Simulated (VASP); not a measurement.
# TaSi2: relaxation of cell and atoms with r2SCAN

The system is TaSi2.

```
CELL_PARAMETERS angstrom
-1.62800 1.62800 3.95663
1.62800 -1.62800 3.95663
1.62800 1.62800 -3.95663
ATOMIC_POSITIONS crystal
Si 0.33482 0.33482 0.00000
Si 0.66518 0.66518 0.00000
Ta 0.00000 0.00000 0.00000
```

```json
{
 "Program": "VASP 6.6.1",
 "Task": "relaxation of cell and atoms",
 "Functional": "r2SCAN",
 "Potentials or basis": "VASP PAW PBE potentials, release 64 (Si, Ta_pv)",
 "Cutoff": "600 eV",
 "k mesh": "8 × 8 × 8",
 "Occupations": "gaussian, width 0.1 eV",
 "Spin": "no spin polarisation",
 "Dipole correction": "no",
 "Further INCAR settings": "ALGO = Normal; EDIFF = 1e-07; IBRION = 2; EDIFFG = -0.05; NSW = 80; ISIF = 3"
}
```

```json
{"Relaxed volume": "14.52 Å³/atom", "Relaxed cell": "a = 4.688 Å, b = 4.688 Å, c = 4.688 Å, α = 139.20°, β = 139.20°, γ = 59.07°", "Space group after relaxing (to 0.1 Å)": "I4/mmm (No. 139)", "Energy gained by relaxing": "25.7 meV/atom", "Ionic steps": "7", "Pressure after relaxing": "0.0 GPa", "Largest force after relaxing": "0.027 eV/Å", "Band gap on the k mesh": "zero (an odd number of electrons rules out a gap without spin polarisation)"}
```

Forces in eV/Å, atoms in the order of the input:
```
Si   0.000  0.000 -0.027
Si   0.000  0.000  0.027
Ta   0.000  0.000  0.000
```

Stress tensor (GPa, compression positive):
```
 0.12  0.00  0.00
 0.00  0.12  0.00
 0.00  0.00 -0.15
```

The path:
```csv
step,energy change (eV),largest force (eV/Å),pressure (GPa),volume (Å³)
1,0.0000,0.3946,9.28,41.95
2,0.0762,0.0409,-12.71,47.03
3,-0.0690,0.2051,-1.06,43.94
4,-0.0690,0.2090,-0.85,43.89
5,-0.0754,0.1426,-0.06,43.62
6,-0.0756,0.1292,0.10,43.57
7,-0.0770,0.0268,0.03,43.56
```

Final structure:
```
CELL_PARAMETERS angstrom
-1.63407 1.63407 4.07845
1.63407 -1.63407 4.07845
1.63407 1.63407 -4.07845
ATOMIC_POSITIONS crystal
Si 0.33147 0.33147 0.00000
Si 0.66853 0.66853 0.00000
Ta 0.00000 0.00000 0.00000
```

Levels at points of the mesh, in eV from the Fermi level:
```
           k point  band 6  band 7  band 8  band 9  band 10  band 11  band 12  band 13
(0.00, 0.00, 0.00)   -3.42   -1.73   -1.65   -1.65     2.71     3.49     4.27     4.27
(0.50, 0.00, 0.00)   -4.68   -4.08   -1.44   -1.22     1.32     3.59     4.66     4.89
(0.50, 0.50, 0.00)   -5.23   -5.00   -4.04   -2.06    -0.74     3.20     4.98     5.30
(0.50, 0.50, 0.50)   -2.30   -1.30   -0.02   -0.02     1.14     1.14     2.91     4.76
```

Run time: 44 min on 1 thread of Intel Xeon 8259CL (shared host), peak memory 0.3 GiB.

Caveat: the PAW data sets were made with another functional, which shifts forces and pressure a little; spin-orbit coupling is left out, which moves the levels of the heavy elements; an odd number of electrons without spin polarisation forces a metal; a magnetic or distorted state may lie lower; the relaxation stopped at a loose force limit of 0.05 eV/Å, so its end isn't a converged minimum. Zero-point motion and thermal expansion aren't in these numbers.
